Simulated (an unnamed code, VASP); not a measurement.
ZrCl5: VASP beside the unnamed code

```
CELL_PARAMETERS angstrom
8.08922 0.00000 0.00000
-4.04461 7.00547 0.00000
0.00000 0.00000 5.11963
ATOMIC_POSITIONS crystal
Zr 0.33333 0.66667 0.00000
Cl 0.16641 0.83359 0.00000
Cl 0.16641 0.33281 0.00000
Cl 0.66719 0.83359 0.00000
Cl 0.00000 0.00000 0.50000
Cl 0.33333 0.66667 0.50000
```

Alike in both runs: task single point; functional PBE; k mesh 3 × 3 × 4; occupations gaussian, width 0.1 eV; collinear spin.

```csv
,VASP,unnamed code
version,VASP 6.6.1,unnamed code
potentials or method,"VASP PAW PBE potentials, release 64 (Zr_sv, Cl)","scalar-relativistic, plane waves, PAW"
plane-wave cutoff (eV),520,420
valence electrons in the cell,47,47
```

The unnamed code gave:

* gap on the k mesh at the Fermi level (eV): 0.13
* least direct gap on the mesh (eV): 0.13
* pressure (GPa): 0.1
* traceless stress, the component that is largest in VASP (GPa): 0.12
* rms of the force components (eV/Å): 0.006
* net moment per atom (μB): 0.17
* size of the moment on the site where the two differ most (μB): 0.82

Q: Estimate VASP's values.

A: gap on the k mesh at the Fermi level (eV): 0.21; least direct gap on the mesh (eV): 0.22; pressure (GPa): 0.0; traceless stress, the component that is largest in VASP (GPa): 0.14; rms of the force components (eV/Å): 0.010; net moment per atom (μB): 0.17; size of the moment on the site where the two differ most (μB): 0.64.

Site moments also hang on the region over which each program counts them. Atom by atom the forces differ by 0.004 eV/Å (rms over components).

Run times:

- unnamed code: 19 s of wall time on 1 thread of an Intel Xeon Platinum 8581C (Emerald Rapids), started by `dft run input.yaml --threads 1 --pin off --max-ram 2560MiB --backend cpu --events-out ev --progress --plain --runs-dir out`.

Each run was timed once on a host shared with other jobs, which can slow it. A time includes anything else that the run computed. The unnamed code was a development build. These times show the scale of the cost.
